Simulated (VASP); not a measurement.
# NaPt2BrO2 (P4/mmm) in VASP: further runs

Runs on NaPt2BrO2. Level: PBE. Tasks: relaxation of cell and atoms.

Everything below comes from runs of VASP 6.6.1. Logs are shortened: lines on timing, memory, paths and dates and some standing lists are left out, and cuts for length are marked.

## (1) The cell of the first run

It takes space group P4/mmm (No. 123, tetragonal). Conventional cell: a = 3.893 Å, b = 3.893 Å, c = 6.688 Å, α = 90.00°, β = 90.00°, γ = 90.00°. Na (site symmetry 4/mmm) has 4 O at 1.95 Å within 2.6 Å. Pt (site symmetry 4mm) has 4 O at 2.52 Å and 4 Na at 3.19 Å and 1 Pt at 3.20 Å and 4 Br at 3.26 Å within 3.3 Å. Br (site symmetry 4/mmm) has 8 Pt at 3.26 Å and 2 Na at 3.34 Å and 8 O at 3.87 Å and 4 Br at 3.89 Å within 4.3 Å. O (site symmetry mmm) has 2 Na at 1.95 Å and 4 Pt at 2.52 Å within 2.6 Å.

The cell was generated, and may not be a known phase.

## (2) Relaxation of cell and atoms, PBE

The input, INCAR:

```
SYSTEM = NaPt2BrO2
  ALGO = Normal
  EDIFF = 1E-7
  EDIFFG = -0.08
  ENCUT = 600
  GGA = PE
  GGA_COMPAT = .False.
  IBRION = 2
  ISIF = 3
  ISMEAR = 0
  LASPH = .True.
  LCHARG = .False.
  LREAL = .False.
  LWAVE = .False.
  NELM = 120
  NELMIN = 4
  NSW = 36
  PREC = Accurate
  SIGMA = 0.15
```

The input, KPOINTS:

```
k-points
0
Gamma
  3 3 2
  0 0 0
```

The input, POSCAR:

```
NaPt2BrO2
1.0
    3.8929723300      0.0000000000      0.0000000000
    0.0000000000      3.8929723300      0.0000000000
    0.0000000000      0.0000000000      6.6876106200
Na Pt Br O
1 2 1 2
Direct
    0.0000000000      0.0000000000      0.5000000000
    0.5000000000      0.5000000000      0.7395979800
    0.5000000000      0.5000000000      0.2604020200
    0.0000000000      0.0000000000      0.0000000000
    0.0000000000      0.5000000000      0.5000000000
    0.5000000000      0.0000000000      0.5000000000
```

Potentials or basis: VASP PAW PBE potentials, release 64 (Na_pv, Pt, Br, O).

On the command line:

```bash
$ cat potpaw_PBE.64/Na_pv/POTCAR potpaw_PBE.64/Pt/POTCAR potpaw_PBE.64/Br/POTCAR potpaw_PBE.64/O/POTCAR > POTCAR
$ mpirun -np 1 vasp_std > vasp.out
```

OUTCAR:

```text
SYSTEM = NaPt2BrO2
   EDIFF = 1E-7
   EDIFFG = -0.08
   ENCUT = 600
   GGA = PE
   IBRION = 2
   ISIF = 3
   ISMEAR = 0
   LASPH = .True.
   LREAL = .False.
   NELM = 120
   NELMIN = 4
   NSW = 36
   PREC = Accurate

 ion  position               nearest neighbor table
   1  0.000  0.000  0.500-   5 1.95   6 1.95   5 1.95   6 1.95
   2  0.500  0.500  0.740-   5 2.52   6 2.52   6 2.52   5 2.52   3 3.20   3 3.48
   3  0.500  0.500  0.260-   5 2.52   6 2.52   6 2.52   5 2.52   2 3.20   2 3.48
   4  0.000  0.000  0.000-
   5  0.000  0.500  0.500-   1 1.95   1 1.95   3 2.52   2 2.52   2 2.52   3 2.52
   6  0.500  0.000  0.500-   1 1.95   1 1.95   3 2.52   2 2.52   3 2.52   2 2.52

  LATTYP: Found a simple tetragonal cell.
 ALAT       =     3.8929723300
 C/A-ratio  =     1.7178674938

  Lattice vectors:

 A1 = (   3.8929723300,   0.0000000000,   0.0000000000)
 A2 = (   0.0000000000,   3.8929723300,   0.0000000000)
 A3 = (   0.0000000000,   0.0000000000,   6.6876106200)

Analysis of symmetry for initial positions (statically):
=====================================================================
 Subroutine PRICEL returns:
 Original cell was already a primitive cell.

 Routine SETGRP: Setting up the symmetry group for a
 simple tetragonal supercell.

 Subroutine GETGRP returns: Found 16 space group operations
 (whereof 16 operations were pure point group operations)
 out of a pool of 16 trial point group operations.

The static configuration has the point symmetry D_4h.

Analysis of symmetry for dynamics (positions and initial velocities):
=====================================================================
 Subroutine PRICEL returns:
 Original cell was already a primitive cell.

 Routine SETGRP: Setting up the symmetry group for a
 simple tetragonal supercell.

 Subroutine GETGRP returns: Found 16 space group operations
 (whereof 16 operations were pure point group operations)
 out of a pool of 16 trial point group operations.

The dynamic configuration has the point symmetry D_4h.

 Subroutine INISYM returns: Found 16 space group operations
 (whereof 16 operations are pure point group operations),
 and found     1 'primitive' translations

----------------------------------------------------------------------------------------

                                     Primitive cell

  volume of cell :     101.3523

  direct lattice vectors                    reciprocal lattice vectors
     3.892972330  0.000000000  0.000000000     0.256873133  0.000000000  0.000000000
     0.000000000  3.892972330  0.000000000     0.000000000  0.256873133  0.000000000
     0.000000000  0.000000000  6.687610620     0.000000000  0.000000000  0.149530237

  length of vectors
     3.892972330  3.892972330  6.687610620     0.256873133  0.256873133  0.149530237

  position of ions in fractional coordinates (direct lattice)
     0.000000000  0.000000000  0.500000000
     0.500000000  0.500000000  0.739597980
     0.500000000  0.500000000  0.260402020
     0.000000000  0.000000000  0.000000000
     0.000000000  0.500000000  0.500000000
     0.500000000  0.000000000  0.500000000

  ion indices of the primitive-cell ions
   primitive index   ion index
                 1           1
                 2           2
                 3           3
                 4           4
                 5           5
                 6           6

----------------------------------------------------------------------------------------

 KPOINTS: k-points

Automatic generation of k-mesh.
 Grid dimensions read from file:
 generate k-points for:    3    3    2

 Generating k-lattice:

  Cartesian coordinates                     Fractional coordinates (reciprocal lattice)
     0.085624378  0.000000000  0.000000000     0.333333333  0.000000000  0.000000000
     0.000000000  0.085624378  0.000000000     0.000000000  0.333333333  0.000000000
     0.000000000  0.000000000  0.074765118     0.000000000  0.000000000  0.500000000

  Length of vectors
     0.085624378  0.085624378  0.074765118

  Shift w.r.t. Gamma in fractional coordinates (k-lattice)
     0.000000000  0.000000000  0.000000000

 Subroutine IBZKPT returns following result:
 ===========================================

 Found      6 irreducible k-points:

 Following reciprocal coordinates:
            Coordinates               Weight
  0.000000  0.000000  0.000000      1.000000
  0.333333  0.000000  0.000000      4.000000
  0.333333  0.333333  0.000000      4.000000
  0.000000  0.000000  0.500000      1.000000
  0.333333  0.000000  0.500000      4.000000
  0.333333  0.333333  0.500000      4.000000
   k-points           NKPTS =      6   k-points in BZ     NKDIM =      6   number of bands    NBANDS=     27
   number of dos      NEDOS =    301   number of ions     NIONS =      6
   total plane-waves  NPLWV =  55296
   dimension x,y,z NGX =    32 NGY =   32 NGZ =   54
   dimension x,y,z NGXF=    64 NGYF=   64 NGZF=  108
   ions per type =               1   2   1   2
   NGX,Y,Z   is equivalent  to a cutoff of  13.67, 13.67, 13.42 a.u.
   NGXF,Y,Z  is equivalent  to a cutoff of  27.33, 27.33, 26.85 a.u.
 SYSTEM =  NaPt2BrO2
   PREC   = accura    normal or accurate (medium, high low for compatibility)
   ISTART =      0    job   : 0-new  1-cont  2-samecut
   ICHARG =      2    charge: 1-file 2-atom 10-const
   ISPIN  =      1    spin polarized calculation?
   LNONCOLLINEAR =      F non collinear calculations
   LSORBIT =      F    spin-orbit coupling
   LASPH  =      T    aspherical Exc in radial PAW
   ENCUT  =  600.0 eV  44.10 Ry    6.64 a.u.   7.78  7.78 13.36*2*pi/ulx,y,z
   NELM   =    120;   NELMIN=  4; NELMDL= -5     # of ELM steps
   EDIFF  = 0.1E-06   stopping-criterion for ELM
   LREAL  =      F    real-space projection
   EDIFFG = -.8E-01   stopping-criterion for IOM
   NSW    =     36    number of steps for IOM
   IBRION =      2    ionic relax: 0-MD 1-quasi-New 2-CG
   NFREE  =      1    steps in history (QN), initial steepest desc. (CG)
   ISIF   =      3    stress and relaxation
   ISYM   =      2    0-nonsym 1-usesym 2-fastsym
   POTIM  = 0.5000    time-step for ionic-motion
   TEBEG  =    0.0;   TEEND  =   0.0 temperature during run
   PSTRESS=    0.0 pullay stress
   NELECT =      46.0000    total number of electrons
   NUPDOWN=      -1.0000    fix difference up-down
   EMIN   =  10.00;   EMAX   =-10.00  energy-range for DOS
   EFERMI =   0.00;   METHOD = LEGACY
   ISMEAR =     0;   SIGMA  =   0.15  broadening in eV -4-tet -1-fermi 0-gaus
   EFERMI_NEDOS =   21; number of points for ismear=-14 and -15
   IALGO  =     38    algorithm
   IMIX   =      4    mixing-type and parameters
     AMIX     =   0.40;   BMIX     =  1.00
     AMIX_MAG =   1.60;   BMIX_MAG =  1.00
  volume/ion in A,a.u.               =      16.89       113.99
  Fermi-wavevector in a.u.,A,eV,Ry     =   1.258103  2.377470 21.535620  1.582823
  Thomas-Fermi vector in A             =   2.391729
   LORBIT       =      0    0 simple, 1 ext, 2 COOP (PROOUT), +10 PAW based schemes
   GGA     = PE    functional components
   LHFCALC =     F    Hartree Fock is set to
   AEXX    =    0.0000 exact exchange contribution
   IVDW    =     0    specifies the selected vdW correction
   LEPSILON=     F    determine dielectric tensor
   LRPA    =     F    only Hartree local field effects (RPA)
 conjugate gradient relaxation of ions
 non-spin polarized calculation
 Gauss-broadening in eV      SIGMA  =   0.15
  energy-cutoff  :      600.00
  volume of cell :      101.35
 maximum number of plane-waves:      3394
 NGX is ok and might be reduce to    32

--------------------------------------- Ionic step        1  -------------------------------------------

 number of electron      45.9999998 magnetization

 Free energy of the ion-electron system (eV)
  ---------------------------------------------------
  ext. energy  EPLUGINS =         0.00000000
  ---------------------------------------------------
  free energy    TOTEN  =       -21.36633680 eV

  energy without entropy =      -21.30406486  energy(sigma->0) =      -21.33520083

------------------------ aborting loop because EDIFF is reached ----------------------------------------

  FORCE on cell =-STRESS in cart. coord.  units (eV):
  Direction    XX          YY          ZZ          XY          YZ          ZX
  --------------------------------------------------------------------------------------
  -------------------------------------------------------------------------------------
  Total        3.2058076      3.2058076    -12.0623851      0.0000000      0.0000000     -0.0000000
  in kB       50.6774121     50.6774121   -190.6822017      0.0000000      0.0000000     -0.0000000
  external PRESSURE =     -29.7757925 kB  Pullay stress =       0.0000000 kB
[... 101 lines left out ...]
  FREE ENERGIE OF THE ION-ELECTRON SYSTEM (eV)
  ---------------------------------------------------
  free  energy   TOTEN  =       -23.0077132774 eV

  energy  without entropy=      -22.9442911110  energy(sigma->0) =      -22.97600219

[... ionic steps 4 to 7 ...]

--------------------------------------- Ionic step        8  -------------------------------------------

 number of electron      46.0000006 magnetization

------------------------ aborting loop because EDIFF is reached ----------------------------------------

  FORCE on cell =-STRESS in cart. coord.  units (eV):
  Direction    XX          YY          ZZ          XY          YZ          ZX
  --------------------------------------------------------------------------------------
  -------------------------------------------------------------------------------------
  Total       -2.0047891     -2.0047891      0.0788325      0.0000000      0.0000000     -0.0000000
  in kB      -34.6121514    -34.6121514      1.3610217      0.0000000      0.0000000     -0.0000000
  external PRESSURE =     -22.6210937 kB  Pullay stress =       0.0000000 kB
[... 65 lines left out ...]
  energy  without entropy=      -23.3499426882  energy(sigma->0) =      -23.38882824

--------------------------------------- Ionic step       10  -------------------------------------------

 number of electron      46.0000016 magnetization

 Free energy of the ion-electron system (eV)
  ---------------------------------------------------
  ext. energy  EPLUGINS =         0.00000000
  ---------------------------------------------------
  free energy    TOTEN  =       -23.46127124 eV

  energy without entropy =      -23.38267996  energy(sigma->0) =      -23.42197560

 E-fermi :   4.4446     XC(G=0): -11.0213

 val. band max:        4.4220615202   @ k =   0.3333   0.3333   0.0000
 cond. band min:       4.4596486180   @ k =   0.3333   0.3333   0.5000
 fundamental gap:      0.0375870978
 Fermi energy:         4.4445509649

 k-point     1 :       0.0000    0.0000    0.0000
  band No.  band energies     occupation
      1     -15.9627      2.00000
      2     -15.8599      2.00000
      3     -15.8599      2.00000
      4     -12.9998      2.00000
      5     -12.2166      2.00000
      6     -10.1969      2.00000
[... 202 lines left out ...]
  FREE ENERGIE OF THE ION-ELECTRON SYSTEM (eV)
  ---------------------------------------------------
  free  energy   TOTEN  =       -23.4612712404 eV

  energy  without entropy=      -23.3826799598  energy(sigma->0) =      -23.42197560

 reached required accuracy - stopping structural energy minimisation
```

It took 3.6 min on 1 thread of Intel Xeon 8481C, shared host; peak memory 0.25 GiB.

What came out:

| Quantity | Value |
| --- | --- |
| Free energy | -23.4613 eV |
| Relaxed volume | 15.09 Å³/atom |
| Relaxed cell | a = 4.149 Å, b = 4.149 Å, c = 5.261 Å, α = 90.00°, β = 90.00°, γ = 90.00° |
| Space group after relaxing (to 0.1 Å) | P4/mmm (No. 123) |
| Energy gained by relaxing | 349.2 meV/atom |
| Ionic steps | 10 |
| Pressure after relaxing | -0.5 GPa |
| Largest force after relaxing | 0.015 eV/Å |
| Band gap on the k mesh | zero (bands 23 and 24 overlap by 0.59 eV) |

Forces in eV/Å, atoms in the order of the input:
```
Na   0.000  0.000  0.000
Pt   0.000  0.000  0.015
Pt   0.000  0.000 -0.015
Br   0.000  0.000  0.000
O    0.000  0.000  0.000
O    0.000  0.000  0.000
```

Step by step:
```
step  energy change (eV)  largest force (eV/Å)  pressure (GPa)  volume (Å³)
   1              0.0000                1.7126           -2.98       101.35
   2             -1.3891                0.7281           -1.45        96.30
   3             -1.6414                2.8738            4.98        91.88
   4             -1.7120                0.9035            1.36        93.74
   5             -1.7225                1.2905            2.06        93.31
   6             -1.9171                0.7404           -2.77        95.54
   7             -1.9457                0.4769           -4.75        96.78
   8             -2.0599                0.2202           -2.26        92.80
   9             -2.0614                0.1463           -1.83        92.32
  10             -2.0949                0.0150           -0.46        90.55
```

Final structure:
```
CELL_PARAMETERS angstrom
4.14861 0.00000 0.00000
0.00000 4.14861 0.00000
0.00000 0.00000 5.26136
ATOMIC_POSITIONS crystal
Na 0.00000 0.00000 0.50000
Pt 0.50000 0.50000 0.74818
Pt 0.50000 0.50000 0.25182
Br 0.00000 0.00000 0.00000
O 0.00000 0.50000 0.50000
O 0.50000 0.00000 0.50000
```

Levels at points of the mesh, in eV from the Fermi level:
| k point | band 19 | band 20 | band 21 | band 22 | band 23 | band 24 | band 25 | band 26 | band 27 |
| --- | --- | --- | --- | --- | --- | --- | --- | --- | --- |
| (0.00, 0.00, 0.00) | -1.02 | -0.81 | -0.55 | -0.55 | 0.08 | 0.08 | 0.86 | 1.02 | 4.94 |
| (0.00, 0.00, 0.50) | -1.29 | -1.29 | -1.08 | -1.08 | 0.57 | 0.57 | 0.66 | 1.51 | 2.03 |

Caveat: the k points lie up to 0.60 Å⁻¹ apart in the final cell, too coarse for converged energies and pressures of a metal; a cell axis changed by over 15 % at a fixed basis, so the end point is rough; spin-orbit coupling is left out, which moves the levels of the heavy elements.

(Continued in part 2 of 2.)

The gap in the log of VASP goes by the Fermi energy; the results here count the filled bands.